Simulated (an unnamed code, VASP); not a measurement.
MgO in VASP and in the unnamed code

```xyz
2
Lattice="3.3330 0.0000 0.0000 -1.6665 2.8865 0.0000 0.0000 0.0000 28.0000" Properties=species:S:1:pos:R:3 pbc="T T T"
Mg    0.0000    1.9243   14.0715
O     1.6665    0.9622   13.9285
```

Alike in both runs: task single point; functional LDA; k mesh 9 × 9 × 1; occupations gaussian, width 0.02 eV; no spin polarisation.

```csv
,VASP,unnamed code
version,VASP 6.6.1,unnamed code
potentials or method,"VASP PAW LDA potentials, release 64 (Mg, O), cutoff 520 eV","scalar-relativistic, plane waves, PAW"
valence electrons in the cell,8,16
```

```tsv
	VASP	unnamed code	unnamed code less VASP
gap on the k mesh at the Fermi level (eV)	3.09	3.10	+0.008
least direct gap on the mesh (eV)	3.44	3.45	+0.004
rms of the force components (eV/Å)	0.460	0.451	-0.0088
```

LDA's correlation is that of Perdew and Zunger in VASP and of Perdew and Wang (1992) in the unnamed code. Atom by atom the forces differ by 0.009 eV/Å (rms over components). VASP's potentials hold 8 valence electrons a cell and the unnamed code's 16, so a difference there can come from the potentials and not from the codes.

Run times:

|  | VASP | unnamed code |
| --- | --- | --- |
| wall time | not given | 0.67 s |
| run on | 1 core | 4 threads |
| processor | AMD EPYC 7R43 (Zen 3) | Intel Xeon 6975P-C (Granite Rapids) |
| launch command | `mpirun -np 1 vasp_std > vasp.out` | `dft run input.yaml --threads 4 --pin off --max-ram 12288MiB --backend cpu --events-out ev --progress --plain --runs-dir out` |

Each run was timed once on a shared host, so it is rough. A time includes anything else that the run computed. The unnamed code was a development build.
